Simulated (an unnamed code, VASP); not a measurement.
**PtF2: VASP beside the unnamed code**

File INCAR:

```
PREC = Accurate
ENCUT = 520
EDIFF = 1E-7
ISMEAR = 0
SIGMA = 0.1
LREAL = False
LASPH = True
NELM = 150
ALGO = Normal
ISIF = 2
LWAVE = False
LCHARG = True
ISPIN = 2
MAGMOM = 1 0 0
LORBIT = 11
LMAXMIX = 4
GGA = PE
LELF = True
LVHAR = True
NBANDS = 23
```

KPOINTS

```
regular mesh
0
Gamma
  6 6 4
```

POSCAR

```
PtF2
1.0
    3.2831641549      0.0000000000      0.0000000000
    0.0000000000      3.2831641549      0.0000000000
    0.0000000000      0.0000000000      4.0991437266
Pt F
1 2
Direct
    0.0000000000      0.0000000000      0.0000000000
    0.0000000000      0.0000000000      0.5000000000
    0.5000000000      0.5000000000      0.0000000000
```

Input for the unnamed code:

```yaml
crystal:
  lattice:
    - [3.2831641549, 0.0, 0.0]
    - [0.0, 3.2831641549, 0.0]
    - [0.0, 0.0, 4.0991437266]
  atoms:
    - { symbol: Pt, position: [0.0, 0.0, 0.0], spin: 1.0 }
    - { symbol: F, position: [0.0, 0.0, 0.5] }
    - { symbol: F, position: [0.5, 0.5, 0.0] }
basis:
  ecutwfc: 420
kpoints:
  mp_grid: { grid: [6, 6, 4] }
hamiltonian:
  xc: pbe
scf:
  occupations: { method: gaussian, width: 0.1 }
  lower_state_search: "off"
output:
  forces: true
  stress: true
  eigenvalues: true
  populations: true
magnetization:
  spin_polarized: true
```

Change from the starting cell: ordered vacancies on the cation sites of rock salt (P4/mmm, No. 123).

Alike in both runs: task single point; functional PBE; k mesh 6 × 6 × 4; occupations gaussian, width 0.1 eV; collinear spin.

```csv
,VASP,unnamed code
version,VASP 6.6.1,unnamed code
potentials or method,"VASP PAW PBE potentials, release 64 (Pt, F)","scalar-relativistic, plane waves, PAW"
plane-wave cutoff (eV),520,420
valence electrons in the cell,24,32
```

```csv
,VASP,unnamed code,unnamed code less VASP
gap on the k mesh at the Fermi level (eV),none,none,-
pressure (GPa),0.1,0.2,+0.13
"traceless stress, the component that is largest in VASP (GPa)",0.29,-0.24,-0.535
net moment per atom (μB),0.00,0.00,0.000
```

A gap of «none» marks a metal or a gap that the smearing closes. The functional is the same, so the differences come from potentials, cutoffs and numerics. VASP's potentials hold 24 valence electrons a cell and the unnamed code's 32, so a difference there can come from the potentials and not from the codes. The unnamed code's warnings: seeded moment not kept.

The k mesh is coarse, so the values compare programs but aren't converged. Spin-orbit coupling is off throughout.

Cost of the runs:

|  | VASP | unnamed code |
| --- | --- | --- |
| wall time | not given | 9.7 s |
| run on | 1 core | 1 thread |
| processor | AMD EPYC 7R13 (Zen 3) | Arm Neoverse N1 |
| launch command | `mpirun -np 1 vasp_std > vasp.out` | `dft run input.yaml --threads 1 --pin off --max-ram 2048MiB --backend cpu --events-out ev --progress --plain --runs-dir out` |

Each time is that of a single run on a shared host, so it is rough. A run may also have computed things that aren't shown. The unnamed code was a development build. These times show the scale of the cost.
